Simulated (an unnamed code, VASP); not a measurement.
**TaN in VASP and in the unnamed code**

Contents of INCAR:

```
ALGO = Normal
EDIFF = 1E-6
ENCUT = 520
GGA = PS
ISIF = 2
ISMEAR = 0
LASPH = T
LCHARG = F
LREAL = F
LWAVE = F
NBANDS = 24
NELM = 80
PREC = Accurate
SIGMA = 0.15
```

File KPOINTS:

```
k-points
0
Gamma
  20 20 12
```

Contents of POSCAR:

```
TaN
1.0
    0.0000000000      0.0000000000      2.8707276426
    2.9239890448      0.0000000000      0.0000000000
    0.0000000000      5.0644975863      0.0000000000
Ta N
2 2
Direct
    0.4651656261      0.0000000000      0.3333333333
    0.5348343739      0.5000000000      0.8333333333
   -0.0127377839      0.5000000000      0.5000000000
    0.0127377839      0.0000000000      0.0000000000
```

Input for the unnamed code:

```yaml
crystal:
  lattice:
    - [0.0, 0.0, 2.8707276426]
    - [2.9239890448, 0.0, 0.0]
    - [0.0, 5.0644975863, 0.0]
  atoms:
    - { symbol: Ta, position: [0.4651656261, 0.0, 0.3333333333] }
    - { symbol: Ta, position: [0.5348343739, 0.5, 0.8333333333] }
    - { symbol: "N", position: [-0.0127377839, 0.5, 0.5] }
    - { symbol: "N", position: [0.0127377839, 0.0, 0.0] }
basis:
  ecutwfc: 420
kpoints:
  mp_grid: { grid: [20, 20, 12] }
hamiltonian:
  xc: pbesol
scf:
  occupations: { method: gaussian, width: 0.15 }
output:
  forces: true
  stress: true
  eigenvalues: true
```

Change from the starting cell: mode 5 (180.6 1/cm) frozen in, largest displacement -0.100 Å.

Alike in both runs: task single point; functional PBEsol; k mesh 20 × 20 × 12; occupations gaussian, width 0.15 eV; no spin polarisation.

```csv
,VASP,unnamed code
version,VASP 6.6.1,unnamed code
potentials or method,"VASP PAW PBE potentials, release 64 (Ta_pv, N)","scalar-relativistic, plane waves, PAW"
plane-wave cutoff (eV),520,420
valence electrons in the cell,32,36
```

```csv
,VASP,unnamed code,unnamed code less VASP
gap on the k mesh at the Fermi level (eV),none,none,-
pressure (GPa),3.1,2.2,-0.87
"traceless stress, the component that is largest in VASP (GPa)",1.54,1.60,+0.055
rms of the force components (eV/Å),0.882,0.878,-0.0039
```

VASP's potentials were made for PBE, not for PBEsol. Atom by atom the forces differ by 0.004 eV/Å (rms over components). A gap of «none» marks a metal or a gap that the smearing closes. VASP's potentials hold 32 valence electrons a cell and the unnamed code's 36, so a difference there can come from the potentials and not from the codes.

Spin-orbit coupling is off throughout.

How long it took:

|  | VASP | unnamed code |
| --- | --- | --- |
| wall time | not given | 20 s |
| run on | 1 core | 2 threads |
| processor | AMD EPYC 7R13 (Zen 3) | AMD EPYC 7R43 (Zen 3) |
| launch command | `mpirun -np 1 vasp_std > vasp.out` | `dft run input.yaml --threads 2 --pin off --max-ram 5120MiB --backend cpu --events-out ev --progress --plain --runs-dir out` |

Each run was timed once on a shared host, so it is rough. A run may also have computed things that aren't shown. The unnamed code was a development build. These times show the scale of the cost.
